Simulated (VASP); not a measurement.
## GaAs: relaxation of the atoms with PBEsol

The system is GaAs, a slab with vacuum.

```xyz
8
Lattice="4.0010 0.0000 0.0000 -2.0005 3.4650 0.0000 0.0000 0.0000 25.6171" Properties=species:S:1:pos:R:3 pbc="T T T"
As    0.0000    0.0000    7.5000
As    0.0000    2.3100   10.7668
As    2.0005    1.1550   14.0336
As    0.0000    0.0000   17.3004
Ga    0.0000    2.3100    8.3167
Ga    2.0005    1.1550   11.5835
Ga    0.0000    0.0000   14.8503
Ga    0.0000    2.3100   18.1171
```

- Program: VASP 6.6.1
- Task: relaxation of the atoms
- Functional: PBEsol
- Potentials or basis: VASP PAW PBE potentials, release 64 (As, Ga_d)
- Cutoff: 450 eV
- k mesh: 9 × 9 × 1
- Occupations: gaussian, width 0.05 eV
- Spin: no spin polarisation
- Dipole correction: yes
- Further INCAR settings: ALGO = Normal; EDIFF = 1e-07; NELMDL = -8; IBRION = 2; EDIFFG = -0.02; NSW = 80

The energy gained by relaxing is 7.1 meV/atom, the ionic steps are 11 and the largest force after relaxing is 0.017 eV/Å. The band gap on the k mesh is zero (bands 36 and 37 overlap by 0.38 eV).

Forces on the atoms (eV/Å):
```
As   0.000  0.000 -0.004
As   0.000  0.000  0.004
As   0.000  0.000 -0.007
As   0.000  0.000 -0.017
Ga   0.000  0.000  0.001
Ga   0.000  0.000 -0.001
Ga   0.000  0.000  0.009
Ga   0.000  0.000  0.015
```

Step by step:
| step | energy change (eV) | largest force (eV/Å) | pressure (GPa) |
| --- | --- | --- | --- |
| 1 | 0.0000 | 0.6253 | 0.12 |
| 2 | -0.0385 | 0.2876 | 0.12 |
| 3 | -0.0454 | 0.1735 | 0.13 |
| 4 | -0.0479 | 0.1406 | 0.11 |
| 5 | -0.0501 | 0.1015 | 0.06 |
| 6 | -0.0519 | 0.0746 | 0.03 |
| 7 | -0.0536 | 0.0840 | -0.05 |
| 8 | -0.0553 | 0.0398 | -0.09 |
| 9 | -0.0557 | 0.0520 | -0.12 |
| 10 | -0.0563 | 0.0338 | -0.14 |
| 11 | -0.0568 | 0.0171 | -0.18 |

Final structure:
```
As Ga
1.0
     4.00100    0.00000    0.00000
    -2.00050    3.46497    0.00000
     0.00000    0.00000   25.61712
As Ga
4 4
Direct
  0.00000 0.00000 0.28895
  0.33333 0.66667 0.42076
  0.66667 0.33333 0.54957
  0.00000 0.00000 0.67962
  0.33333 0.66667 0.32175
  0.66667 0.33333 0.45113
  0.00000 0.00000 0.57996
  0.33333 0.66667 0.70825
```

Levels at points of the mesh, in eV from the Fermi level:
```
           k point  band 34  band 35  band 36  band 37  band 38  band 39
(0.00, 0.00, 0.00)    -0.52     0.22     0.38     0.38     0.58     1.10
```

Wall time 30 min on 1 thread of AMD EPYC 9755 128-Core Processor (shared host), peak memory 0.42 GiB.

Caveat: the PAW data sets were made with another functional, which shifts forces and pressure a little.
